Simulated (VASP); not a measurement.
A run of VASP 6.6.1 is set up as follows.

INCAR

```
  ALGO = Normal
  DIPOL = 0.5 0.5 0.294
  EDIFF = 1E-7
  ENCUT = 520
  GGA = PE
  IDIPOL = 3
  ISIF = 2
  ISMEAR = 0
  LASPH = T
  LCHARG = F
  LDIPOL = T
  LREAL = F
  LWAVE = F
  NBANDS = 18
  NELM = 60
  PREC = Accurate
  SIGMA = 0.1
```

Contents of KPOINTS:

```
k-points
0
Gamma
  6 4 1
```

The input POSCAR:

```
Ag
1.0
    2.7460264074      0.0000000000      0.0000000000
    0.0000000000      4.8884792416      0.0000000000
    0.0000000000      0.0000000000     23.8000000000
Ag
2
Direct
    0.2500000000      0.7500181479      0.2941176471
    0.7500000000      0.2499818521      0.2941176471
```

Potentials or basis: VASP PAW PBE potentials, release 64 (Ag).

Run with:

```sh
$ cat potpaw_PBE.64/Ag/POTCAR > POTCAR
$ mpirun -np 1 vasp_std > vasp.out
```

(1) Predict the band gap on the k mesh.

Results:

(1) zero (bands 11 and 12 overlap by 4.46 eV).

Caveat: the k points lie up to 0.38 Å⁻¹ apart, too coarse for converged energies and pressures of a metal.

Run time: the PBE single point behind this (2 atoms in its input) took 70 s on one MPI rank of Intel Xeon Platinum 8488C (Sapphire Rapids). The host was shared with other jobs.
